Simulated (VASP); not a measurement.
# WSe2 (P1) in VASP: single point with LDA

Aim: the single point of WSe2 with LDA.

Everything below comes from runs of VASP 6.6.1. Logs are shortened: lines on timing, memory, paths and dates and some standing lists are left out, and cuts for length are marked.

**1. The cell of the first run**

The typed cell holds 6 atoms: a = 3.318 Å, b = 3.295 Å, c = 13.402 Å, α = 90.89°, β = 92.23°, γ = 120.43°.

**2. Single point, LDA (atoms moved at random and the cell strained at random)**

INCAR reads:

```
SYSTEM = WSe2
PREC = Accurate ; ENCUT = 520
EDIFF = 1E-6 ; ISMEAR = 0
SIGMA = 0.05 ; LREAL = .False.
LASPH = .True. ; NELM = 60
ALGO = Normal ; ISIF = 2
LWAVE = .False. ; LCHARG = .True.
GGA = CA ; LELF = .True.
LVHAR = .True. ; NBANDS = 35
```

KPOINTS reads:

```
regular mesh
0
Gamma
  12 12 2
  0 0 0
```

POSCAR reads:

```
WSe2
1.0
    3.3173677992     -0.0065025610     -0.0652968818
   -1.6643152826      2.8438399983     -0.0263060988
   -0.2576663997     -0.2686284266     13.3967623033
W Se
2 4
Direct
    0.3364168464      0.6651482869      0.2528503970
    0.6615820794      0.3317565879      0.7499770516
    0.3270116613      0.6628729943      0.6185853496
    0.6688015939      0.3302624338      0.1203359243
    0.3526346110      0.6832271294      0.8772625883
    0.6535532081      0.3267325678      0.3809886892
```

Potentials or basis: VASP PAW LDA potentials, release 64 (W_sv, Se).

On the command line:

```console
cat potpaw_LDA.64/W_sv/POTCAR potpaw_LDA.64/Se/POTCAR > POTCAR
mpirun -np 1 vasp_std > vasp.out
```

OUTCAR:

```text
SYSTEM = WSe2
   PREC = Accurate
   ENCUT = 520
   EDIFF = 1E-6
   ISMEAR = 0
   LREAL = .False.
   LASPH = .True.
   NELM = 60
   ISIF = 2
   GGA = CA

 ion  position               nearest neighbor table
   1  0.336  0.665  0.253-   6 2.50   6 2.53   4 2.54   4 2.63   4 2.65   6 2.67
   2  0.662  0.332  0.750-   3 2.54   5 2.54   5 2.56   5 2.56   3 2.58   3 2.66
   3  0.327  0.663  0.619-   2 2.54   2 2.58   2 2.66
   4  0.669  0.330  0.120-   1 2.54   1 2.63   1 2.65
   5  0.353  0.683  0.877-   2 2.54   2 2.56   2 2.56
   6  0.654  0.327  0.381-   1 2.50   1 2.53   1 2.67

  LATTYP: Found a triclinic cell.
 ALAT       =     3.2850353821
 B/A-ratio  =     1.0030812977
 C/A-ratio  =     4.0796919643
 COS(alpha) =     0.0155681989
 COS(beta)  =     0.0548611886
 COS(gamma) =     0.4914813661

  Lattice vectors:

 A1 = (  -1.6530525166,  -2.8373374373,   0.0916029806)
 A2 = (   1.6643152826,  -2.8438399983,   0.0263060988)
 A3 = (  -0.2576663997,  -0.2686284266,  13.3967623033)

Analysis of symmetry for initial positions (statically):
=====================================================================
 Subroutine PRICEL returns:
 Original cell was already a primitive cell.

 Routine SETGRP: Setting up the symmetry group for a
 triclinic supercell.

 Subroutine GETGRP returns: Found  1 space group operations
 (whereof  1 operations were pure point group operations)
 out of a pool of  2 trial point group operations.

The static configuration has the point symmetry C_1 .

Analysis of symmetry for dynamics (positions and initial velocities):
=====================================================================
 Subroutine PRICEL returns:
 Original cell was already a primitive cell.

 Routine SETGRP: Setting up the symmetry group for a
 triclinic supercell.

 Subroutine GETGRP returns: Found  1 space group operations
 (whereof  1 operations were pure point group operations)
 out of a pool of  2 trial point group operations.

The dynamic configuration has the point symmetry C_1 .

 Subroutine INISYM returns: Found  1 space group operations
 (whereof  1 operations are pure point group operations),
 and found     1 'primitive' translations

----------------------------------------------------------------------------------------

                                     Primitive cell

  volume of cell :     126.1404

  direct lattice vectors                    reciprocal lattice vectors
     3.317367799 -0.006502561 -0.065296882     0.301974501  0.176812630  0.009353423
    -1.664315283  2.843839998 -0.026306099     0.000829662  0.352188243  0.007077945
    -0.257666400 -0.268628427 13.396762303     0.001473477  0.001553361  0.074704389

  length of vectors
     3.318016739  3.295157554 13.401932451     0.350055412  0.352260336  0.074735064

  position of ions in fractional coordinates (direct lattice)
     0.336416846  0.665148287  0.252850397
     0.661582079  0.331756588  0.749977052
     0.327011661  0.662872994  0.618585350
     0.668801594  0.330262434  0.120335924
     0.352634611  0.683227129  0.877262588
     0.653553208  0.326732568  0.380988689

  ion indices of the primitive-cell ions
   primitive index   ion index
                 1           1
                 2           2
                 3           3
                 4           4
                 5           5
                 6           6

----------------------------------------------------------------------------------------

 KPOINTS: regular mesh

Automatic generation of k-mesh.
 Grid dimensions read from file:
 generate k-points for:   12   12    2

 Generating k-lattice:

  Cartesian coordinates                     Fractional coordinates (reciprocal lattice)
     0.025164542  0.014734386  0.000779452     0.083333333  0.000000000 -0.000000000
     0.000069138  0.029349020  0.000589829    -0.000000000  0.083333333  0.000000000
     0.000736738  0.000776681  0.037352195     0.000000000 -0.000000000  0.500000000

  Length of vectors
     0.029171284  0.029355028  0.037367532

  Shift w.r.t. Gamma in fractional coordinates (k-lattice)
     0.000000000  0.000000000  0.000000000

 Subroutine IBZKPT returns following result:
 ===========================================

 Found    148 irreducible k-points:

 Following reciprocal coordinates:
            Coordinates               Weight
  0.000000  0.000000  0.000000      1.000000
  0.083333 -0.000000  0.000000      2.000000
  0.166667  0.000000  0.000000      2.000000
  0.250000 -0.000000 -0.000000      2.000000
  0.333333  0.000000  0.000000      2.000000
  0.416667 -0.000000  0.000000      2.000000
[... 16 lines left out ...]
  0.250000  0.166667 -0.000000      2.000000
  0.333333  0.166667  0.000000      2.000000
 [... further k-points ...]
   k-points           NKPTS =    148   k-points in BZ     NKDIM =    148   number of bands    NBANDS=     35
   number of dos      NEDOS =    301   number of ions     NIONS =      6
   total plane-waves  NPLWV =  78400
   dimension x,y,z NGX =    28 NGY =   28 NGZ =  100
   dimension x,y,z NGXF=    56 NGYF=   56 NGZF=  200
   ions per type =               2   4
   NGX,Y,Z   is equivalent  to a cutoff of  14.03, 14.13, 12.40 a.u.
   NGXF,Y,Z  is equivalent  to a cutoff of  28.06, 28.25, 24.81 a.u.
 SYSTEM =  WSe2
   PREC   = accura    normal or accurate (medium, high low for compatibility)
   ISTART =      0    job   : 0-new  1-cont  2-samecut
   ICHARG =      2    charge: 1-file 2-atom 10-const
   ISPIN  =      1    spin polarized calculation?
   LNONCOLLINEAR =      F non collinear calculations
   LSORBIT =      F    spin-orbit coupling
   LASPH  =      T    aspherical Exc in radial PAW
   ENCUT  =  520.0 eV  38.22 Ry    6.18 a.u.   6.17  6.13 24.92*2*pi/ulx,y,z
   NELM   =     60;   NELMIN=  2; NELMDL= -5     # of ELM steps
   EDIFF  = 0.1E-05   stopping-criterion for ELM
   LREAL  =      F    real-space projection
   EDIFFG = 0.1E-04   stopping-criterion for IOM
   NSW    =      0    number of steps for IOM
   IBRION =     -1    ionic relax: 0-MD 1-quasi-New 2-CG
   NFREE  =      0    steps in history (QN), initial steepest desc. (CG)
   ISIF   =      2    stress and relaxation
   ISYM   =      2    0-nonsym 1-usesym 2-fastsym
   POTIM  = 0.5000    time-step for ionic-motion
   TEBEG  =    0.0;   TEEND  =   0.0 temperature during run
   PSTRESS=    0.0 pullay stress
   NELECT =      52.0000    total number of electrons
   NUPDOWN=      -1.0000    fix difference up-down
   EMIN   =  10.00;   EMAX   =-10.00  energy-range for DOS
   EFERMI =   0.00;   METHOD = LEGACY
   ISMEAR =     0;   SIGMA  =   0.05  broadening in eV -4-tet -1-fermi 0-gaus
   EFERMI_NEDOS =   21; number of points for ismear=-14 and -15
   IALGO  =     38    algorithm
   IMIX   =      4    mixing-type and parameters
     AMIX     =   0.40;   BMIX     =  1.00
     AMIX_MAG =   1.60;   BMIX_MAG =  1.00
  volume/ion in A,a.u.               =      21.02       141.87
  Fermi-wavevector in a.u.,A,eV,Ry     =   1.218404  2.302449 20.197953  1.484508
  Thomas-Fermi vector in A             =   2.353691
   LORBIT       =      0    0 simple, 1 ext, 2 COOP (PROOUT), +10 PAW based schemes
   GGA     = CA    functional components
   LHFCALC =     F    Hartree Fock is set to
   AEXX    =    0.0000 exact exchange contribution
   IVDW    =     0    specifies the selected vdW correction
   LEPSILON=     F    determine dielectric tensor
   LRPA    =     F    only Hartree local field effects (RPA)
 non-spin polarized calculation
 Gauss-broadening in eV      SIGMA  =   0.05
  energy-cutoff  :      520.00
  volume of cell :      126.14
 maximum number of plane-waves:      3423
 NGX is ok and might be reduce to    28

 number of electron      52.0000000 magnetization

 Free energy of the ion-electron system (eV)
  ---------------------------------------------------
  ext. energy  EPLUGINS =         0.00000000
  ---------------------------------------------------
  free energy    TOTEN  =       -48.04781220 eV

  energy without entropy =      -48.04781220  energy(sigma->0) =      -48.04781220

 E-fermi :   6.0314     XC(G=0): -10.8468

 val. band max:        5.6527667054   @ k =   0.3333   0.3333   0.0000
 cond. band min:       6.5740901271   @ k =   0.1667   0.1667   0.0000
 fundamental gap:      0.9213234216
 Fermi energy:         6.0313807240

 k-point     1 :       0.0000    0.0000    0.0000
  band No.  band energies     occupation
      1     -68.1156      2.00000
      2     -68.1127      2.00000
      3     -32.5983      2.00000
      4     -32.5971      2.00000
      5     -32.4569      2.00000
      6     -32.4549      2.00000
[... 27 lines left out ...]
     34       8.7744      0.00000
     35      10.0893      0.00000

 k-point     2 :       0.0833   -0.0000    0.0000
  band No.  band energies     occupation
      1     -68.1150      2.00000
      2     -68.1120      2.00000
      3     -32.5956      2.00000
      4     -32.5944      2.00000
      5     -32.4672      2.00000
      6     -32.4652      2.00000
[... 27 lines left out ...]
     34       8.8454      0.00000
     35      10.6868      0.00000

 k-point     3 :       0.1667    0.0000    0.0000
  band No.  band energies     occupation
      1     -68.1132      2.00000
      2     -68.1102      2.00000
      3     -32.5885      2.00000
      4     -32.5871      2.00000
      5     -32.5045      2.00000
      6     -32.5019      2.00000
[... 27 lines left out ...]
     34       9.1529      0.00000
     35      11.4713      0.00000

 k-point     4 :       0.2500   -0.0000   -0.0000
  band No.  band energies     occupation
      1     -68.1107      2.00000
      2     -68.1078      2.00000
      3     -32.5798      2.00000
      4     -32.5776      2.00000
      5     -32.5580      2.00000
      6     -32.5544      2.00000
[... 27 lines left out ...]
     34       9.5013      0.00000
     35      11.7187      0.00000

 k-point     5 :       0.3333    0.0000    0.0000
  band No.  band energies     occupation
      1     -68.1083      2.00000
      2     -68.1053      2.00000
      3     -32.6136      2.00000
      4     -32.6109      2.00000
      5     -32.5670      2.00000
      6     -32.5661      2.00000
[... 638 lines left out ...]
 k-point    22 :       0.1667    0.1667    0.0000
  band No.  band energies     occupation
      1     -68.1093      2.00000
      2     -68.1063      2.00000
      3     -32.5776      2.00000
      4     -32.5763      2.00000
      5     -32.5686      2.00000
      6     -32.5655      2.00000
[... 27 lines left out ...]
     34       9.8663      0.00000
     35      12.2229      0.00000

 k-point    23 :       0.2500    0.1667   -0.0000
  band No.  band energies     occupation
      1     -68.1072      2.00000
      2     -68.1042      2.00000
      3     -32.6137      2.00000
      4     -32.6106      2.00000
      5     -32.5629      2.00000
      6     -32.5618      2.00000
[... 27 lines left out ...]
     34      10.1085      0.00000
     35      11.3451      0.00000

 k-point    24 :       0.3333    0.1667    0.0000
  band No.  band energies     occupation
      1     -68.1057      2.00000
      2     -68.1027      2.00000
      3     -32.6404      2.00000
      4     -32.6371      2.00000
      5     -32.5571      2.00000
      6     -32.5556      2.00000
[... 27 lines left out ...]
     34      10.1526      0.00000
     35      10.4738      0.00000

 [... further k-points ...]

------------------------ aborting loop because EDIFF is reached ----------------------------------------

  FORCE on cell =-STRESS in cart. coord.  units (eV):
  Direction    XX          YY          ZZ          XY          YZ          ZX
  --------------------------------------------------------------------------------------
  -------------------------------------------------------------------------------------
  Total       -6.2804850     -4.5169442     -9.4721238      0.1089018      2.9080714      3.0634201
  in kB      -79.7718361    -57.3721511   -120.3105664      1.3832211     36.9369867     38.9101555
  external PRESSURE =     -85.8181846 kB  Pullay stress =       0.0000000 kB

 VOLUME and BASIS-vectors are now :
 -----------------------------------------------------------------------------
  energy-cutoff  :      520.00
  volume of cell :      126.14
      direct lattice vectors                 reciprocal lattice vectors
     3.317367799 -0.006502561 -0.065296882     0.301974501  0.176812630  0.009353423
    -1.664315283  2.843839998 -0.026306099     0.000829662  0.352188243  0.007077945
    -0.257666400 -0.268628427 13.396762303     0.001473477  0.001553361  0.074704389

 POSITION                                       TOTAL-FORCE (eV/Angst)
 -----------------------------------------------------------------------------------
     -0.05615      1.82146      3.34791        -0.264818     -0.234799     -0.770537
      1.44932      0.73770      9.99534         0.303679      0.372840     -0.584665
     -0.17780      1.71681      8.24825        -0.372502     -0.432024      1.460213
      1.63799      0.90254      1.55975        -0.423891     -0.365954      1.649818
     -0.19333      1.70504     11.71148         0.082472      0.057739     -0.862231
      1.52612      0.82258      5.05274         0.675060      0.602199     -0.892598
 -----------------------------------------------------------------------------------
    total drift:                               -0.000003     -0.000022      0.000040

  FREE ENERGIE OF THE ION-ELECTRON SYSTEM (eV)
  ---------------------------------------------------
  free  energy   TOTEN  =       -48.0478121983 eV

  energy  without entropy=      -48.0478121983  energy(sigma->0) =      -48.04781220
```

Wall time 12 min (1 thread of Intel Xeon (Emerald Rapids), shared host); peak memory 0.6 GiB.

Results:

- Free energy: -48.0478 eV
- Pressure: -8.6 GPa
- Largest force: 1.742 eV/Å
- Band gap on the k mesh: 0.92 eV (least direct gap 1.59 eV)

Forces in eV/Å, atoms in the order of the input:
```
W   -0.265 -0.235 -0.771
W    0.304  0.373 -0.585
Se  -0.373 -0.432  1.460
Se  -0.424 -0.366  1.650
Se   0.082  0.058 -0.862
Se   0.675  0.602 -0.893
```

Caveat: the cell differs from its parent crystal (atoms moved at random and the cell strained at random); the stress differs along the axes, from -12 to -6 GPa; spin-orbit coupling is left out, which moves the levels of the heavy elements; forces of over 1 eV/Å act on the atoms, so gaps and moduli don't describe the material at rest. A k mesh can miss the band edges.
